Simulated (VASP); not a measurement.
# KBr: elastic constants with PBEsol

The system is KBr.

```
K Br
1.0
     0.00000    3.16718    3.16718
     3.16718    0.00000    3.16718
     3.16718    3.16718    0.00000
K Br
1 1
Direct
  0.00000 0.00000 0.00000
  0.50000 0.50000 0.50000
```

| Quantity | Value |
| --- | --- |
| Program | VASP 6.6.1 |
| Task | elastic constants |
| Functional | PBEsol |
| Potentials or basis | VASP PAW PBE potentials, release 64 (K_sv, Br) |
| Cutoff | 600 eV |
| k mesh | 6 × 6 × 6 |
| Occupations | gaussian, width 0.01 eV |
| Spin | no spin polarisation |
| Dipole correction | no |
| Ions in elastic constants | relaxed |
| Further INCAR settings | ALGO = Normal; EDIFF = 1e-08; IBRION = 6; POTIM = 0.015; NSW = 1; ISIF = 3 |

```
Elastic constants C11, C12, C44                         : 62, 7, 4 GPa
Voigt bulk modulus                                      : 25 GPa
Highest phonon frequency at Γ, LO-TO splitting left out : 141 cm⁻¹
```

Phonon frequencies in cm⁻¹ (negative: imaginary):
```csv
q point,frequencies
"(0.000, 0.000, 0.000)",0 0 0 141 141 141
```

Elastic tensor in Voigt notation (GPa, in the Cartesian axes of the cell as first typed):
```
62  7  7  0  0  0
 7 62  7  0  0  0
 7  7 62  0  0  0
 0  0  0  4  0  0
 0  0  0  0  4  0
 0  0  0  0  0  4
```

Clamped-ion elastic tensor (GPa):
```
62  7  7  0  0  0
 7 62  7  0  0  0
 7  7 62  0  0  0
 0  0  0  4  0  0
 0  0  0  0  4  0
 0  0  0  0  0  4
```

Run time: 16 min on 1 thread of AMD EPYC 9755 128-Core Processor, on a shared host, peak memory 0.25 GiB.

On the elastic constants: the cell is under a pressure of 2.1 GPa, the mean of the first three numbers on the first "in kB" line of OUTCAR. VASP's IBRION = 6 tables leave the pressure out of the nine constants of the upper-left block (C11, C12, …, C33). This is a convention, and it matters only for a stressed cell: the moduli and the test of stability need the slopes of stress against strain, which include it. So 2.1 GPa was added to those nine, and the others, such as C44, are unchanged. That makes C11 62 GPa in place of 60, and the Voigt bulk modulus 25 GPa in place of 23.

Caveat: the cell is under stress, which shifts elastic constants; the PAW data sets were made with another functional, which shifts forces and pressure a little.
